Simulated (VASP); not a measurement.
Here is a VASP 6.6.1 calculation.

File INCAR:

```
SYSTEM = Fe5Co3
PREC     = Accurate       ! precision mode
ENCUT    = 520            ! plane-wave cutoff, eV
EDIFF    = 1E-6           ! SCF threshold, eV
ISMEAR   = 0              ! smearing method
SIGMA    = 0.1            ! smearing width, eV
LREAL    = .False.        ! projectors in reciprocal space
LASPH    = .True.         ! aspherical terms in the spheres
NELM     = 150            ! most SCF steps
ALGO     = Normal         ! electronic algorithm
ISIF     = 2              ! what is computed and relaxed
LWAVE    = .False.        ! write WAVECAR
LCHARG   = .True.         ! write CHGCAR
ISPIN    = 2              ! spin polarisation
MAGMOM   = 2.64 2.95 2.95 2.95 2.95 1.99 1.99 1.99 ! initial moments
LORBIT   = 11             ! projections on sites
LMAXMIX  = 4              ! l up to which the mixer works
GGA      = PS             ! functional
LELF     = .True.         ! ELF
LVHAR    = .True.       
NBANDS   = 48             ! bands
```

The input KPOINTS:

```
Automatic mesh
0
Gamma
  10 10 10
  0 0 0
```

Contents of POSCAR:

```
Fe5Co3
1.0
   -2.6875414500      2.6875414500      2.6875414500
    2.6875414500     -2.6875414500      2.6875414500
    2.6875414500      2.6875414500     -2.6875414500
Fe Co
5 3
Direct
    0.0000000000      0.0000000000      0.0000000000
    0.0000000000      0.0000000000      0.5000000000
    0.0000000000      0.5000000000      0.0000000000
    0.5000000000      0.0000000000      0.0000000000
    0.5000000000      0.5000000000      0.5000000000
    0.0000000000      0.5000000000      0.5000000000
    0.5000000000      0.5000000000      0.0000000000
    0.5000000000      0.0000000000      0.5000000000
```

Potentials or basis: VASP PAW PBE potentials, release 64 (Fe, Co).

Launch:

```sh
$ cat potpaw_PBE.64/Fe/POTCAR potpaw_PBE.64/Co/POTCAR > POTCAR
$ mpirun -np 1 vasp_std > vasp.out
```

Estimate the pressure.

35.7 GPa.

Predict the net moment.

17.06 μB per cell.

Caveat: the cell stands under pressure; the PAW data sets were made with another functional, which shifts forces and pressure a little.

Cost: the PBEsol single point behind this (8 atoms in its input) took 11 min on one MPI rank of Intel Xeon (Emerald Rapids). The host was shared with other jobs, which can slow a run.
